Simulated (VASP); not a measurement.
Al3Te3H2:

```
Al Te H
1.0
     4.83169    0.00000    0.00000
     0.00000    4.83169    0.00000
     0.00000    0.00000    4.83169
Al Te H
3 3 2
Direct
  0.00000 0.50000 0.50000
  0.50000 0.00000 0.50000
  0.50000 0.50000 0.00000
  0.50000 0.00000 0.00000
  0.00000 0.50000 0.00000
  0.00000 0.00000 0.50000
  0.00000 0.00000 0.00000
  0.50000 0.50000 0.50000
```

The cell was generated, and may not be a known phase.

```yaml
Program: VASP 6.6.1
Task: relaxation of cell and atoms
Functional: PBE
Potentials_or_basis: VASP PAW PBE potentials, release 64 (Al, Te, H)
Cutoff: 500 eV
k_mesh: 4 × 4 × 4
Occupations: gaussian, width 0.1 eV
Spin: no spin polarisation
```

At the start: pressure 46.0 GPa; volume 14.10 Å³/atom.

**Question.** Where does the relaxation end?

**Answer.** Over 4 steps the energy falls by 778.3 meV/atom and the volume is 21.89 Å³/atom (+55.2 %); space group Pm-3m (No. 221, to 0.1 Å) before and after.

Step by step:
| step | energy change (eV) | largest force (eV/Å) | pressure (GPa) | volume (Å³) |
| --- | --- | --- | --- | --- |
| 1 | 0.0000 | 0.0000 | 45.99 | 112.80 |
| 2 | -6.0254 | 0.0000 | -3.45 | 192.61 |
| 3 | -6.2218 | 0.0000 | 0.62 | 172.38 |
| 4 | -6.2265 | 0.0000 | -0.05 | 175.09 |

Final structure:
```xyz
8
Lattice="5.5944 0.0000 0.0000 0.0000 5.5944 0.0000 0.0000 0.0000 5.5944" Properties=species:S:1:pos:R:3 pbc="T T T"
Al    0.0000    2.7972    2.7972
Al    2.7972    0.0000    2.7972
Al    2.7972    2.7972    0.0000
Te    2.7972    0.0000    0.0000
Te    0.0000    2.7972    0.0000
Te    0.0000    0.0000    2.7972
H     0.0000    0.0000    0.0000
H     2.7972    2.7972    2.7972
```

Caveat: the volume moved by over 15 % at a fixed basis, so the end points are rough; an odd number of electrons without spin polarisation forces a metal; a magnetic or distorted state may lie lower.

Timing: the PBE cell relaxation behind this (8 atoms in its input) needed 3.1 min of wall time on one MPI rank of Intel Xeon 8481C. Launch command: `mpirun -np 1 vasp_std > vasp.out`. The host was shared with other jobs, which can slow a run.
